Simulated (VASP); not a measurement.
Si4Ru: single point with PBE

Si4Ru:

```
Si Ru
1.0
     3.73688   -3.77449    0.00000
     3.73688    3.77449    0.00000
     0.00000    0.00000    5.54222
Si Ru
8 2
Direct
  0.68244 0.31756 0.00000
  0.68244 0.31756 0.50000
  0.26468 0.26468 0.25000
  0.26468 0.26468 0.75000
  0.73532 0.73532 0.25000
  0.73532 0.73532 0.75000
  0.31756 0.68244 0.50000
  0.31756 0.68244 0.00000
  0.00000 0.00000 0.50000
  0.00000 0.00000 0.00000
```

```
Program                : VASP 6.6.1
Task                   : single point
Functional             : PBE
Potentials or basis    : VASP PAW PBE potentials, release 64 (Si, Ru_pv)
Cutoff                 : 500 eV
k mesh                 : 4 × 4 × 4
Occupations            : gaussian, width 0.2 eV
Spin                   : no spin polarisation
Dipole correction      : no
Further INCAR settings : ALGO = Normal; EDIFF = 1e-06; NBANDS = 41
```

- Pressure: -0.1 GPa
- Largest force: 0.166 eV/Å
- Band gap on the k mesh: zero (bands 30 and 31 overlap by 1.10 eV)

Forces in eV/Å, atoms in the order of the input:
```
Si   0.000  0.154  0.000
Si   0.000  0.154  0.000
Si   0.166  0.000  0.000
Si   0.166  0.000  0.000
Si  -0.166  0.000  0.000
Si  -0.166  0.000  0.000
Si   0.000 -0.154  0.000
Si   0.000 -0.154  0.000
Ru   0.000  0.000  0.000
Ru   0.000  0.000  0.000
```

Stress tensor (GPa, compression positive):
```
-0.75  0.00  0.00
 0.00  0.27  0.00
 0.00  0.00  0.13
```

Levels at points of the mesh, in eV from the Fermi level:
| k point | band 28 | band 29 | band 30 | band 31 | band 32 | band 33 |
| --- | --- | --- | --- | --- | --- | --- |
| (0.00, 0.00, 0.00) | -0.95 | -0.85 | -0.47 | -0.05 | 1.47 | 1.50 |
| (0.50, 0.00, 0.00) | -0.68 | -0.59 | -0.07 | 0.15 | 0.26 | 1.03 |
| (0.50, 0.50, 0.00) | -0.85 | -0.09 | 0.59 | 1.40 | 1.77 | 2.41 |
| (0.00, 0.00, 0.50) | -0.23 | 0.06 | 0.06 | 0.17 | 0.17 | 1.54 |
| (0.50, 0.00, 0.50) | -1.49 | -1.03 | -1.03 | -0.01 | -0.01 | 1.13 |
| (0.50, 0.50, 0.50) | -0.35 | 0.76 | 0.76 | 0.85 | 0.85 | 2.38 |

It took 100 s on 1 thread of Intel Xeon 8481C (shared host), peak memory 0.29 GiB.
